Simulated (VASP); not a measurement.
# AlFe (Pm-3m) in VASP: single point with PBEsol+U

Aim: the single point of AlFe with PBEsol+U.

Everything below comes from runs of VASP 6.6.1. Logs are shortened: lines on timing, memory, paths and dates and some standing lists are left out, and cuts for length are marked.

## 1. The cell of the first run

It takes space group Pm-3m (No. 221, cubic). Conventional cell: a = 2.856 Å, b = 2.856 Å, c = 2.856 Å, α = 90.00°, β = 90.00°, γ = 90.00°. Al (site symmetry m-3m) has 8 Fe at 2.47 Å and 6 Al at 2.86 Å within 3.3 Å. Fe (site symmetry m-3m) has 8 Al at 2.47 Å and 6 Fe at 2.86 Å within 3.3 Å.

## 2. Single point, PBEsol+U

File INCAR:

```
PREC = Accurate ; ENCUT = 690
EDIFF = 1E-6 ; ISMEAR = -1
SIGMA = 0.1 ; LREAL = False
LASPH = True ; NELM = 200
ALGO = Normal ; ISIF = 2
LWAVE = False ; LCHARG = False
LMAXMIX = 4 ; LDAU = True
LDAUTYPE = 2 ; LDAUL = -1 2
LDAUU = 0 6 ; LDAUJ = 0 0
LDAUPRINT = 1 ; GGA = PS
NBANDS = 16 ; GGA_COMPAT = False
```

File KPOINTS:

```
Automatic mesh
0
Gamma
  6 6 6
  0.5 0.5 0.5
```

File POSCAR:

```
AlFe
1.0
    2.8560365352      0.0000000000      0.0000000000
    0.0000000000      2.8560365352      0.0000000000
    0.0000000000      0.0000000000      2.8560365352
Al Fe
1 1
Direct
    0.0000000000      0.0000000000      0.0000000000
    0.5000000000      0.5000000000      0.5000000000
```

Potentials or basis: VASP PAW PBE potentials, release 64 (Al, Fe_sv).

The run is started by

```console
cat potpaw_PBE.64/Al/POTCAR potpaw_PBE.64/Fe_sv/POTCAR > POTCAR
mpirun -np 1 vasp_std > vasp.out
```

OUTCAR:

```text
PREC = Accurate
   ENCUT = 690
   EDIFF = 1E-6
   ISMEAR = -1
   LREAL = False
   LASPH = True
   NELM = 200
   ISIF = 2
   GGA = PS

 ion  position               nearest neighbor table
   1  0.000  0.000  0.000-   2 2.47   2 2.47   2 2.47   2 2.47   2 2.47   2 2.47   2 2.47   2 2.47

   2  0.500  0.500  0.500-   1 2.47   1 2.47   1 2.47   1 2.47   1 2.47   1 2.47   1 2.47   1 2.47

  LATTYP: Found a simple cubic cell.
 ALAT       =     2.8560365352

  Lattice vectors:

 A1 = (   2.8560365352,   0.0000000000,   0.0000000000)
 A2 = (   0.0000000000,   2.8560365352,   0.0000000000)
 A3 = (   0.0000000000,   0.0000000000,   2.8560365352)

Analysis of symmetry for initial positions (statically):
=====================================================================
 Subroutine PRICEL returns:
 Original cell was already a primitive cell.

 Routine SETGRP: Setting up the symmetry group for a
 simple cubic supercell.

 Subroutine GETGRP returns: Found 48 space group operations
 (whereof 48 operations were pure point group operations)
 out of a pool of 48 trial point group operations.

The static configuration has the point symmetry O_h .

Analysis of symmetry for dynamics (positions and initial velocities):
=====================================================================
 Subroutine PRICEL returns:
 Original cell was already a primitive cell.

 Routine SETGRP: Setting up the symmetry group for a
 simple cubic supercell.

 Subroutine GETGRP returns: Found 48 space group operations
 (whereof 48 operations were pure point group operations)
 out of a pool of 48 trial point group operations.

The dynamic configuration has the point symmetry O_h .

 Subroutine INISYM returns: Found 48 space group operations
 (whereof 48 operations are pure point group operations),
 and found     1 'primitive' translations

----------------------------------------------------------------------------------------

                                     Primitive cell

  volume of cell :      23.2965

[... 122 lines left out ...]
  0.0000 -0.0000  0.3235  0.0000  0.0000
 -0.0000 -0.0000  0.0000  0.7460 -0.0000
  0.0000 -0.0000  0.0000 -0.0000  0.3235

spin component  2

  0.7460  0.0000  0.0000 -0.0000  0.0000
  0.0000  0.7460 -0.0000 -0.0000 -0.0000
  0.0000 -0.0000  0.3235  0.0000  0.0000
 -0.0000 -0.0000  0.0000  0.7460 -0.0000
  0.0000 -0.0000  0.0000 -0.0000  0.3235

 occupancies and eigenvectors

  o =  0.3235  v =  0.0000  0.0000 -0.0839  0.0000  0.9965  0.0000  0.0000  0.0000  0.0000  0.0000      0.0000  0.0000  0.0000  0.0000  0.0000  0.0000  0.0000  0.0000  0.0000  0.0000
  o =  0.3235  v =  0.0000  0.0000  0.0000  0.0000  0.0000  0.0000  0.0000 -0.0839  0.0000  0.9965      0.0000  0.0000  0.0000  0.0000  0.0000  0.0000  0.0000  0.0000  0.0000  0.0000
  o =  0.3235  v =  0.0000  0.0000  0.0000  0.0000  0.0000  0.0000  0.0000 -0.9965  0.0000 -0.0839      0.0000  0.0000  0.0000  0.0000  0.0000  0.0000  0.0000  0.0000  0.0000  0.0000
  o =  0.3235  v =  0.0000  0.0000 -0.9965  0.0000 -0.0839  0.0000  0.0000  0.0000  0.0000  0.0000      0.0000  0.0000  0.0000  0.0000  0.0000  0.0000  0.0000  0.0000  0.0000  0.0000
  o =  0.7460  v =  0.0000 -0.7019 -0.0000 -0.7122  0.0000  0.0000  0.0000  0.0000  0.0000  0.0000      0.0000  0.0000  0.0000  0.0000  0.0000  0.0000  0.0000  0.0000  0.0000  0.0000
  o =  0.7460  v =  0.0000  0.0000  0.0000  0.0000  0.0000  0.0000 -0.7019 -0.0000 -0.7122  0.0000      0.0000  0.0000  0.0000  0.0000  0.0000  0.0000  0.0000  0.0000  0.0000  0.0000
  o =  0.7460  v =  1.0000  0.0000  0.0000  0.0000  0.0000  0.0000  0.0000  0.0000  0.0000  0.0000      0.0000  0.0000  0.0000  0.0000  0.0000  0.0000  0.0000  0.0000  0.0000  0.0000
  o =  0.7460  v =  0.0000  0.7122 -0.0000 -0.7019  0.0000  0.0000  0.0000  0.0000  0.0000  0.0000      0.0000  0.0000  0.0000  0.0000  0.0000  0.0000  0.0000  0.0000  0.0000  0.0000
  o =  0.7460  v =  0.0000  0.0000  0.0000  0.0000  0.0000  0.0000  0.7122 -0.0000 -0.7019  0.0000      0.0000  0.0000  0.0000  0.0000  0.0000  0.0000  0.0000  0.0000  0.0000  0.0000
  o =  0.7460  v =  0.0000  0.0000  0.0000  0.0000  0.0000  1.0000  0.0000  0.0000  0.0000  0.0000      0.0000  0.0000  0.0000  0.0000  0.0000  0.0000  0.0000  0.0000  0.0000  0.0000

 number of electron      19.0000008 magnetization

 Free energy of the ion-electron system (eV)
  ---------------------------------------------------
  ext. energy  EPLUGINS =         0.00000000
  ---------------------------------------------------
  free energy    TOTEN  =        -7.03612979 eV

  energy without entropy =       -6.98692872  energy(sigma->0) =       -7.01152925

 E-fermi :  10.8167     XC(G=0): -12.6306

 val. band max:       10.7103634351   @ k =   0.4167   0.2500   0.2500
 cond. band min:      11.0227969592   @ k =   0.4167   0.2500   0.2500
 fundamental gap:      0.3124335241
 Fermi energy:        10.8167281551

 k-point     1 :       0.0833    0.0833    0.0833
  band No.  band energies     occupation
      1     -74.4500      2.00000
      2     -40.6673      2.00000
      3     -40.6668      2.00000
      4     -40.6668      2.00000
      5       1.0271      2.00000
      6       9.5879      1.99999
[... 167 lines left out ...]
      3     -40.7144      2.00000
      4     -40.7144      2.00000
      5       6.7647      2.00000
      6       7.2761      2.00000
[... 8 lines left out ...]
     15      17.7633      0.00000
     16      18.8568      0.00000

------------------------ aborting loop because EDIFF is reached ----------------------------------------

  FORCE on cell =-STRESS in cart. coord.  units (eV):
  Direction    XX          YY          ZZ          XY          YZ          ZX
  --------------------------------------------------------------------------------------
  -------------------------------------------------------------------------------------
  Total        0.0767515      0.0767515      0.0767515     -0.0000000     -0.0000000      0.0000000
  in kB        5.2784447      5.2784447      5.2784447     -0.0000000     -0.0000000      0.0000000
  external PRESSURE =       5.2784447 kB  Pullay stress =       0.0000000 kB

 VOLUME and BASIS-vectors are now :
 -----------------------------------------------------------------------------
  energy-cutoff  :      690.00
  volume of cell :       23.30
      direct lattice vectors                 reciprocal lattice vectors
     2.856036535  0.000000000  0.000000000     0.350135577  0.000000000  0.000000000
     0.000000000  2.856036535  0.000000000     0.000000000  0.350135577  0.000000000
     0.000000000  0.000000000  2.856036535     0.000000000  0.000000000  0.350135577

 POSITION                                       TOTAL-FORCE (eV/Angst)
 -----------------------------------------------------------------------------------
      0.00000      0.00000      0.00000         0.000000      0.000000      0.000000
      1.42802      1.42802      1.42802         0.000000      0.000000      0.000000
 -----------------------------------------------------------------------------------
    total drift:                                0.000000      0.000000     -0.000000

  FREE ENERGIE OF THE ION-ELECTRON SYSTEM (eV)
  ---------------------------------------------------
  free  energy   TOTEN  =        -7.0361297891 eV

  energy  without entropy=       -6.9869287189  energy(sigma->0) =       -7.01152925
```

OSZICAR:

```text
N       E                     dE             d eps       ncg     rms          rms(c)
DAV:   1     0.306138799986E+03    0.30614E+03   -0.13187E+04   328   0.180E+03
DAV:   2     0.684931061345E+01   -0.29929E+03   -0.28845E+03   320   0.581E+02
DAV:   3    -0.789275852080E+01   -0.14742E+02   -0.14596E+02   480   0.146E+02
DAV:   4    -0.822808265029E+01   -0.33532E+00   -0.33531E+00   352   0.241E+01
DAV:   5    -0.824088590861E+01   -0.12803E-01   -0.12803E-01   440   0.474E+00    0.148E+01
DAV:   6    -0.100779001102E+02   -0.18370E+01   -0.28311E+01   344   0.103E+02    0.212E+01
DAV:   7    -0.670953827799E+01    0.33684E+01   -0.13021E+01   344   0.668E+01    0.320E+00
DAV:   8    -0.679865000965E+01   -0.89112E-01   -0.14936E-01   328   0.358E+00    0.230E+00
DAV:   9    -0.696933772826E+01   -0.17069E+00   -0.21463E-01   536   0.421E+00    0.979E-01
DAV:  10    -0.698266306412E+01   -0.13325E-01   -0.12679E-02   344   0.119E+00    0.846E-01
DAV:  11    -0.702750077740E+01   -0.44838E-01   -0.43408E-01   448   0.421E+00    0.532E-01
DAV:  12    -0.703615885673E+01   -0.86581E-02   -0.26996E-02   424   0.143E+00    0.131E-01
DAV:  13    -0.703594010306E+01    0.21875E-03   -0.70809E-04   384   0.460E-01    0.659E-02
DAV:  14    -0.703611503200E+01   -0.17493E-03   -0.22899E-04   472   0.128E-01    0.153E-02
DAV:  15    -0.703612957471E+01   -0.14543E-04   -0.35547E-05   400   0.460E-02    0.478E-03
DAV:  16    -0.703612736111E+01    0.22136E-05   -0.36754E-06   240   0.172E-02    0.581E-03
DAV:  17    -0.703612975642E+01   -0.23953E-05   -0.45686E-06   208   0.173E-02    0.602E-04
DAV:  18    -0.703612978908E+01   -0.32667E-07   -0.25819E-07   168   0.561E-03
   1 F= -.70361298E+01 E0= -.70115293E+01  d E =-.492011E-01
```

stdout:

```text
POSCAR found type information on POSCAR AlFe
 POSCAR found :  2 types and       2 ions
 scaLAPACK will be used
 -----------------------------------------------------------------------------
|                                                                             |
|                                                                             |
|     You enforced a specific xc type in the INCAR file but a different       |
|     I HOPE YOU KNOW WHAT YOU ARE DOING!                                     |
|                                                                             |
 -----------------------------------------------------------------------------

 LDA part: xc-table for (Slater+PW92), standard interpolation
 POSCAR, INCAR and KPOINTS ok, starting setup
 FFT: planning ... GRIDC
 FFT: planning ... GRID_SOFT
 FFT: planning ... GRID
 WAVECAR not read
 entering main loop
```

Run time: 4.4 s. Hardware: 1 thread of Intel Xeon Platinum 8488C (Sapphire Rapids), shared host; peak memory 0.13 GiB.

What came out:

```
Free energy            : -7.0361 eV
Pressure               : 0.5 GPa
Band gap on the k mesh : zero (an odd number of electrons rules out a gap without spin polarisation)
```

Eigenvalues of the final occupation matrices:
```csv
site,spin,trace,eigenvalues
site 2 d,1,2.89,0.32 0.32 0.75 0.75 0.75
site 2 d,2,2.89,0.32 0.32 0.75 0.75 0.75
```

Caveat: the k points lie up to 0.37 Å⁻¹ apart, too coarse for converged energies and pressures of a metal; the PAW data sets were made with another functional, which shifts forces and pressure a little; the run has no spin polarisation; U without spin polarisation on a metal has little footing; the U is typed as a test and isn't derived for this compound. Spin polarisation is off, so any magnetic state and its effect on volume and gap are missing.

The gap in the log of VASP goes by the Fermi energy; the results here count the filled bands.